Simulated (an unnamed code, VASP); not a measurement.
## Two plane-wave programs on Si2C3

The input INCAR:

```
ALGO = Normal
EDIFF = 1E-6
ENCUT = 520
GGA = PE
ISIF = 2
ISMEAR = 0
ISPIN = 2
LASPH = T
LCHARG = F
LORBIT = 11
LREAL = F
LWAVE = F
MAGMOM = 0 0 0 0 1 1 1 1 1 1
NBANDS = 35
NELM = 150
PREC = Accurate
SIGMA = 0.1
```

File KPOINTS:

```
k-points
0
Gamma
  6 6 1
```

Contents of POSCAR:

```
Si2C3
1.0
    2.6739808600      0.0000000000      0.0000000000
   -1.3369904300      2.3157353600      0.0000000000
    0.0000000000      0.0000000000     22.2325084500
Si C
4 6
Direct
    0.6666666700      0.3333333300      0.8000000000
    0.6666666700      0.3333333300      0.0000000000
    0.6666666700      0.3333333300      0.2000000000
    0.3333333300      0.6666666700      0.5000000000
    0.6666666700      0.3333333300      0.4000000000
    0.6666666700      0.3333333300      0.6000000000
    0.3333333300      0.6666666700      0.7000000000
    0.3333333300      0.6666666700      0.9000000000
    0.3333333300      0.6666666700      0.1000000000
    0.3333333300      0.6666666700      0.3000000000
```

Input for the unnamed code:

```yaml
crystal:
  lattice:
    - [2.67398086, 0.0, 0.0]
    - [-1.33699043, 2.31573536, 0.0]
    - [0.0, 0.0, 22.23250845]
  atoms:
    - { symbol: Si, position: [0.66666667, 0.33333333, 0.8] }
    - { symbol: Si, position: [0.66666667, 0.33333333, 0.0] }
    - { symbol: Si, position: [0.66666667, 0.33333333, 0.2] }
    - { symbol: Si, position: [0.33333333, 0.66666667, 0.5] }
    - { symbol: C, position: [0.66666667, 0.33333333, 0.4], spin: 1.0 }
    - { symbol: C, position: [0.66666667, 0.33333333, 0.6], spin: 1.0 }
    - { symbol: C, position: [0.33333333, 0.66666667, 0.7], spin: 1.0 }
    - { symbol: C, position: [0.33333333, 0.66666667, 0.9], spin: 1.0 }
    - { symbol: C, position: [0.33333333, 0.66666667, 0.1], spin: 1.0 }
    - { symbol: C, position: [0.33333333, 0.66666667, 0.3], spin: 1.0 }
basis:
  ecutwfc: 420
kpoints:
  mp_grid: { grid: [6, 6, 1] }
hamiltonian:
  xc: pbe
scf:
  occupations: { method: gaussian, width: 0.1 }
  lower_state_search: "off"
output:
  forces: true
  stress: true
  eigenvalues: true
  populations: true
magnetization:
  spin_polarized: true
```

Alike in both runs: task single point; functional PBE; k mesh 6 × 6 × 1; occupations gaussian, width 0.1 eV; collinear spin.

```csv
,VASP,unnamed code
version,VASP 6.6.1,unnamed code
potentials or method,"VASP PAW PBE potentials, release 64 (Si, C)","scalar-relativistic, plane waves, PAW"
plane-wave cutoff (eV),520,420
valence electrons in the cell,40,40
```

|  | VASP | unnamed code | unnamed code less VASP |
| --- | --- | --- | --- |
| gap on the k mesh at the Fermi level (eV) | none | none | - |
| pressure (GPa) | -20.3 | -20.3 | -0.01 |
| traceless stress, the component that is largest in VASP (GPa) | -4.22 | -4.23 | -0.002 |
| rms of the force components (eV/Å) | 0.156 | 0.156 | -0.0001 |
| net moment per atom (μB) | 0.00 | 0.00 | -0.001 |

Atom by atom the forces differ by 0.000 eV/Å (rms over components). A gap of «none» marks a metal or a gap that the smearing closes. With one functional, cell and mesh, what is left measures potentials, basis and numerics. The unnamed code's warnings: seeded moment not kept.

The k mesh is coarse, so the values compare programs but aren't converged.

Cost of the runs:

- unnamed code: 14 s of wall time on 1 thread of an Intel Xeon at 2.7 GHz, started by `dft run input.yaml --threads 1 --pin off --max-ram 2560MiB --backend cpu --events-out ev --progress --plain --runs-dir out`.

Each run was timed once on a shared host, so it is rough. A run may also have computed things that aren't shown. The unnamed code was a development build. These times show the scale of the cost.
